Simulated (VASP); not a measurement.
The system is PbO (CsCl type).

```
Pb O
1.0
     3.27131    0.00000    0.00000
     0.00000    3.27131    0.00000
     0.00000    0.00000    3.27131
Pb O
1 1
Cartesian
  0.0000 0.0000 0.0000
  1.6357 1.6357 1.6357
```

```yaml
Program: VASP 6.6.1
Task: relaxation of cell and atoms
Functional: PBE
Potentials_or_basis: VASP PAW PBE potentials, release 64 (Pb_d, O)
Cutoff: 600 eV
k_mesh: 13 × 13 × 13
Occupations: fermi-dirac, width 0.05 eV
Spin: no spin polarisation
```

At the start: pressure -4.4 GPa; volume 17.50 Å³/atom.

Where does the relaxation end?

Over 3 steps the energy falls by 13.2 meV/atom and the volume is 16.59 Å³/atom (-5.2 %); space group Pm-3m (No. 221, to 0.1 Å) before and after.

Step by step:
| step | energy change (eV) | largest force (eV/Å) | pressure (GPa) | volume (Å³) |
| --- | --- | --- | --- | --- |
| 1 | 0.0000 | 0.0000 | -4.40 | 35.01 |
| 2 | -0.0237 | 0.0000 | 1.63 | 32.63 |
| 3 | -0.0264 | 0.0000 | 0.01 | 33.18 |

Final structure:
```
CELL_PARAMETERS angstrom
3.21330 0.00000 0.00000
0.00000 3.21330 0.00000
0.00000 0.00000 3.21330
ATOMIC_POSITIONS crystal
Pb 0.00000 0.00000 0.00000
O 0.50000 0.50000 0.50000
```

Cost: the PBE cell relaxation behind this (2 atoms in its input) took 3.6 min (wall time) on one MPI rank of Intel Xeon (Emerald Rapids). Launch command: `mpirun -np 1 vasp_std > vasp.out`. The host was shared with other jobs, which can slow a run.
